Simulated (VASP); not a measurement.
Set up this calculation in VASP 6.6.1, as the native input.

```
Task                   : relaxation of cell and atoms
Functional             : PBE
Potentials or basis    : VASP PAW PBE potentials, release 64 (Zn, S)
Cutoff                 : 600 eV
k mesh                 : 12 × 12 × 4
Occupations            : gaussian, width 0.1 eV
Spin                   : no spin polarisation
Dipole correction      : no
Further INCAR settings : ALGO = Fast; EDIFF = 1e-07; IBRION = 2; EDIFFG = -0.01; NSW = 100; ISIF = 3
```

The structure of Zn3S5 lies in POSCAR:

```
Zn3S5
1.0
    3.9309620159      0.0000000000      0.0000000000
   -1.9654810080      3.4043129671      0.0000000000
    0.0000000000      0.0000000000     13.3499500803
Zn S
3 5
Direct
    0.0000000000      0.0000000000      0.9989482879
    0.3333333333      0.6666666667      0.2289967050
    0.6666666667      0.3333333333      0.6118441552
    0.0000000000      0.0000000000      0.1763149540
    0.6666666667      0.3333333333      0.7855698592
    0.6666666667      0.3333333333      0.9414869893
    0.3333333333      0.6666666667      0.4048350762
    0.3333333333      0.6666666667      0.5590039732
```

The input as run:

INCAR

```
SYSTEM = Zn3S5
ALGO     = Fast           ! electronic algorithm
EDIFF    = 1E-7           ! SCF threshold, eV
EDIFFG   = -0.01          ! ionic threshold
ENCUT    = 600            ! plane-wave cutoff, eV
GGA      = PE             ! functional
IBRION   = 2              ! ionic algorithm
ISIF     = 3              ! what is computed and relaxed
ISMEAR   = 0              ! smearing method
LASPH    = .True.         ! aspherical terms in the spheres
LCHARG   = .False.        ! write CHGCAR
LREAL    = .False.        ! projectors in reciprocal space
LWAVE    = .False.        ! write WAVECAR
NELM     = 100            ! most SCF steps
NSW      = 100            ! ionic steps
PREC     = Accurate       ! precision mode
SIGMA    = 0.1            ! smearing width, eV
```

KPOINTS

```
k-points
0
Gamma
  12 12 4
  0 0 0
```

Potentials or basis: VASP PAW PBE potentials, release 64 (Zn, S).

Launch:

```bash
$ cat potpaw_PBE.64/Zn/POTCAR potpaw_PBE.64/S/POTCAR > POTCAR
$ mpirun -np 1 vasp_std > vasp.out
```

It gave:

```json
{
 "Relaxed volume": "22.34 Å³/atom",
 "Relaxed cell": "a = 3.937 Å, b = 3.937 Å, c = 13.309 Å, α = 90.00°, β = 90.00°, γ = 120.00°",
 "Space group after relaxing (to 0.1 Å)": "P3m1 (No. 156)",
 "Energy gained by relaxing": "0.6 meV/atom",
 "Ionic steps": "13",
 "Pressure after relaxing": "0.0 GPa",
 "Largest force after relaxing": "0.003 eV/Å",
 "Band gap on the k mesh": "zero (bands 33 and 34 overlap by 0.10 eV)"
}
```

Caveat: semilocal functionals underestimate gaps, and a narrow one can read as zero.

It took 96 min on 1 thread of Oxide Virtual Turin-like Processor, with other jobs on the host, peak memory 0.62 GiB.
